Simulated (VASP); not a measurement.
A run of VASP 6.6.1 is set up as follows.

INCAR

```
SYSTEM = P
PREC     = Accurate       ! precision mode
ENCUT    = 520            ! plane-wave cutoff, eV
EDIFF    = 1E-6           ! SCF threshold, eV
ISMEAR   = -1             ! smearing method
SIGMA    = 0.1            ! smearing width, eV
LREAL    = .False.        ! projectors in reciprocal space
LASPH    = .True.         ! aspherical terms in the spheres
NELM     = 60             ! most SCF steps
ALGO     = Normal         ! electronic algorithm
ISIF     = 2              ! what is computed and relaxed
LWAVE    = .False.        ! write WAVECAR
LCHARG   = .False.        ! write CHGCAR
GGA      = B5             ! functional
ALDAX    = 1.0          
AGGAX    = 1.0          
AGGAC    = 1.0          
ALDAC    = 0.0          
NBANDS   = 14             ! bands
```

KPOINTS

```
Automatic mesh
0
Gamma
  9 9 14
  0 0 0
```

The input POSCAR:

```
P
1.0
    4.9224565834      0.0000000000      0.0000000000
   -2.4612282917      4.2629724503      0.0000000000
    0.0000000000      0.0000000000      2.6498863077
P
3
Direct
    0.0000000000      1.0000000000      0.0000000000
    0.3333333333      0.6666666667      0.5000000000
    0.6666666667      0.3333333333      0.5000000000
```

Potentials or basis: VASP PAW PBE potentials, release 64 (P).

The run is started by

```sh
$ cat potpaw_PBE.64/P/POTCAR > POTCAR
$ mpirun -np 1 vasp_std > vasp.out
```

Problem. Estimate the pressure.

Solution. -6.1 GPa.

Problem. Estimate the band gap on the k mesh.

Solution. Zero (an odd number of electrons rules out a gap without spin polarisation).

Stress tensor (GPa, compression positive):
```
-5.62  0.00  0.00
 0.00 -5.62  0.00
 0.00  0.00 -6.99
```

Caveat: the cell stands under tension; the PAW data sets were made with another functional, which shifts forces and pressure a little; an odd number of electrons without spin polarisation forces a metal; a magnetic or distorted state may lie lower.

The BLYP single point behind this (3 atoms in its input) took 30 s (wall time) on one MPI rank of Intel Xeon 8481C. The host was shared with other jobs, which can slow a run.
